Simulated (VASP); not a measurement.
Set up this calculation in VASP 6.6.1, as the native input.

* Task: single point
* Functional: PBEsol
* Potentials or basis: VASP PAW PBE potentials, release 64 (Mn_pv, As)
* Cutoff: 520 eV
* k mesh: 14 × 14 × 14
* Occupations: gaussian, width 0.1 eV
* Spin: collinear spin, ferromagnetic start
* Starting moments: [3.68, 0.0] μB
* Dipole correction: no
* Further INCAR settings: ALGO = Normal; EDIFF = 1e-06; NBANDS = 20

The structure of MnAs lies in POSCAR:

```
MnAs
1.0
    0.0000000000      2.5267120876      2.5267120876
    2.5267120876      0.0000000000      2.5267120876
    2.5267120876      2.5267120876      0.0000000000
Mn As
1 1
Direct
    0.0000000000      0.0000000000      0.0000000000
    0.5000000000      0.5000000000      0.5000000000
```

The input as run:

INCAR

```
  PREC = Accurate
  ENCUT = 520
  EDIFF = 1E-6
  ISMEAR = 0
  SIGMA = 0.1
  LREAL = F
  LASPH = T
  NELM = 150
  ALGO = Normal
  ISIF = 2
  LWAVE = F
  LCHARG = F
  ISPIN = 2
  MAGMOM = 3.68 0
  LORBIT = 11
  LMAXMIX = 4
  GGA = PS
  NBANDS = 20
```

KPOINTS

```
regular mesh
0
Gamma
  14 14 14
```

Potentials or basis: VASP PAW PBE potentials, release 64 (Mn_pv, As).

Launch:

```console
$ cat potpaw_PBE.64/Mn_pv/POTCAR potpaw_PBE.64/As/POTCAR > POTCAR
$ mpirun -np 1 vasp_std > vasp.out
```

Results of the run:

```yaml
Pressure: 0.3 GPa
Net_moment: 3.48 μB per cell
Site_moments: Mn +3.43; As -0.08 μB
Valence_electrons_inside_the_program's_atomic_spheres: Mn 11.60; As 2.84
```

Caveat: the PAW data sets were made with another functional, which shifts forces and pressure a little; a cell with one magnetic atom can't hold antiferromagnetic order, which such compounds often take.

It took 90 s on 1 thread of Intel(R) Xeon(R) Platinum 8488C (Sapphire Rapids), with other jobs on the host, peak memory 0.25 GiB.
